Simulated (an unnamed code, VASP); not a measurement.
# One calculation of SiC, two programs

Contents of INCAR:

```
SYSTEM = SiC
PREC = Accurate
ENCUT = 520
EDIFF = 1E-8
ISMEAR = -1
SIGMA = 0.02
LREAL = Auto
LASPH = .TRUE.
NELM = 60
ALGO = Normal
ISIF = 2
LWAVE = .FALSE.
LCHARG = .FALSE.
GGA = PE
LEFG = .TRUE.
NBANDS = 46
```

File KPOINTS:

```
regular mesh
0
G
  10 10 2
  0 0 0
```

Contents of POSCAR:

```
SiC
1.0
    3.0373867908      0.0000000000      0.0000000000
   -1.5186933954      2.6304541219      0.0000000000
    0.0000000000      0.0000000000     19.8737233798
Si C
8 8
Direct
    0.3333333333      0.6666666667      0.2501057633
    0.6666666667      0.3333333333      0.7501057633
    0.3333333333      0.6666666667      0.6250022525
    0.6666666667      0.3333333333      0.1250022525
    0.0000000000      0.0000000000      0.0000978166
    0.0000000000      0.0000000000      0.5000978166
    0.3333333333      0.6666666667      0.8751755900
    0.6666666667      0.3333333333      0.3751755900
    0.3333333333      0.6666666667      0.9689114651
    0.6666666667      0.3333333333      0.4689114651
    0.0000000000      0.0000000000      0.0938682979
    0.0000000000      0.0000000000      0.5938682979
    0.3333333333      0.6666666667      0.3441204749
    0.6666666667      0.3333333333      0.8441204749
    0.3333333333      0.6666666667      0.7187183397
    0.6666666667      0.3333333333      0.2187183397
```

Input for the unnamed code:

```yaml
crystal:
  lattice:
    - [3.0373867908, 0.0, 0.0]
    - [-1.5186933954, 2.6304541219, 0.0]
    - [0.0, 0.0, 19.8737233798]
  atoms:
    - { symbol: Si, position: [0.3333333333, 0.6666666667, 0.2501057633] }
    - { symbol: Si, position: [0.6666666667, 0.3333333333, 0.7501057633] }
    - { symbol: Si, position: [0.3333333333, 0.6666666667, 0.6250022525] }
    - { symbol: Si, position: [0.6666666667, 0.3333333333, 0.1250022525] }
    - { symbol: Si, position: [0.0, 0.0, 9.78166e-05] }
    - { symbol: Si, position: [0.0, 0.0, 0.5000978166] }
    - { symbol: Si, position: [0.3333333333, 0.6666666667, 0.87517559] }
    - { symbol: Si, position: [0.6666666667, 0.3333333333, 0.37517559] }
    - { symbol: C, position: [0.3333333333, 0.6666666667, 0.9689114651] }
    - { symbol: C, position: [0.6666666667, 0.3333333333, 0.4689114651] }
    - { symbol: C, position: [0.0, 0.0, 0.0938682979] }
    - { symbol: C, position: [0.0, 0.0, 0.5938682979] }
    - { symbol: C, position: [0.3333333333, 0.6666666667, 0.3441204749] }
    - { symbol: C, position: [0.6666666667, 0.3333333333, 0.8441204749] }
    - { symbol: C, position: [0.3333333333, 0.6666666667, 0.7187183397] }
    - { symbol: C, position: [0.6666666667, 0.3333333333, 0.2187183397] }
kpoints:
  mp_grid: { grid: [10, 10, 2] }
scf:
  occupations: { method: fermi_dirac, width: 0.02 }
hamiltonian:
  xc: pbe
  pseudopotentials: { kind: paw }
output:
  forces: true
  stress: true
  populations: true
  efg: { contact_densities: true }
  write_density: true
  write_potential: true
  elf: true
  volumetric_format: npy
```

Change from the starting cell: volume scaled by 0.96.

Alike in both runs: task electric field gradients; functional PBE; k mesh 10 × 10 × 2; occupations fermi-dirac, width 0.02 eV; no spin polarisation.

|  | VASP | unnamed code |
| --- | --- | --- |
| version | VASP 6.6.1 | unnamed code |
| potentials or method | VASP PAW PBE potentials, release 64 (Si, C) | plane-wave PAW, scalar-relativistic |
| plane-wave cutoff (eV) | 520 | 420 |
| valence electrons in the cell | 64 | 64 |

VASP gave:

- gap on the k mesh at the Fermi level (eV): 1.75
- pressure (GPa): 13.3
- traceless stress, the component that is largest in VASP (GPa): -0.28
- rms of the force components (eV/Å): 0.009
- size of Vzz on the site where it differs most (V/Å²): 0.7

**Question.** What did the unnamed code give for the same quantities?

**Answer.** gap on the k mesh at the Fermi level (eV): 1.75; pressure (GPa): 13.4; traceless stress, the component that is largest in VASP (GPa): -0.26; rms of the force components (eV/Å): 0.007; size of Vzz on the site where it differs most (V/Å²): 0.9.

Atom by atom the forces differ by 0.004 eV/Å (rms over components).

Run times:

|  | unnamed code | VASP |
| --- | --- | --- |
| wall time | 46 s | not given |
| run on | 1 thread | 1 core |
| processor | Arm Neoverse N1 | Intel Xeon 8259CL |
| launch command | `dft run input.yaml --threads 1 --pin off --max-ram 2560MiB --backend cpu --events-out ev --progress --plain --runs-dir out` | `mpirun -np 1 vasp_std > vasp.out` |

Each run was timed once on a host shared with other jobs, which can slow it. A time includes anything else that the run computed. The unnamed code was a development build. These times show the scale of the cost.
